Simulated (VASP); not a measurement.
## ZnS: single point with PBEsol

Crystal: ZnS.

```
CELL_PARAMETERS angstrom
0.00000 2.43996 2.43996
2.43996 0.00000 2.43996
2.43996 2.43996 0.00000
ATOMIC_POSITIONS crystal
S 0.00000 0.00000 0.00000
Zn 0.50000 0.50000 0.50000
```

```yaml
Program: VASP 6.6.1
Task: single point
Functional: PBEsol
Potentials_or_basis: VASP PAW PBE potentials, release 64 (S, Zn)
Cutoff: 500 eV
k_mesh: 12 × 12 × 12
Occupations: gaussian, width 0.05 eV
Spin: no spin polarisation
Dipole_correction: no
Further_INCAR_settings: ALGO = Normal; EDIFF = 1e-06; NBANDS = 16
```

The pressure is 10.4 GPa and the band gap on the k mesh is zero (bands 9 and 10 overlap by 0.42 eV).

Levels at points of the mesh, in eV from the Fermi level:
```csv
k point,band 7,band 8,band 9,band 10,band 11,band 12
"(0.00, 0.00, 0.00)",-0.80,-0.80,-0.80,2.69,8.88,8.88
"(0.50, 0.00, 0.00)",-5.77,-0.10,-0.10,3.68,5.29,5.29
"(0.50, 0.50, 0.00)",-5.78,-3.12,-3.12,-0.45,4.92,12.89
```

It took 34 s on 1 thread of Intel(R) Xeon(R) Platinum 8259CL CPU @ 2.50GHz (Skylake/Cascade Lake) (shared host), peak memory 0.17 GiB.

Caveat: the cell stands under pressure; semilocal functionals underestimate gaps, and a narrow one can read as zero; the PAW data sets were made with another functional, which shifts forces and pressure a little.
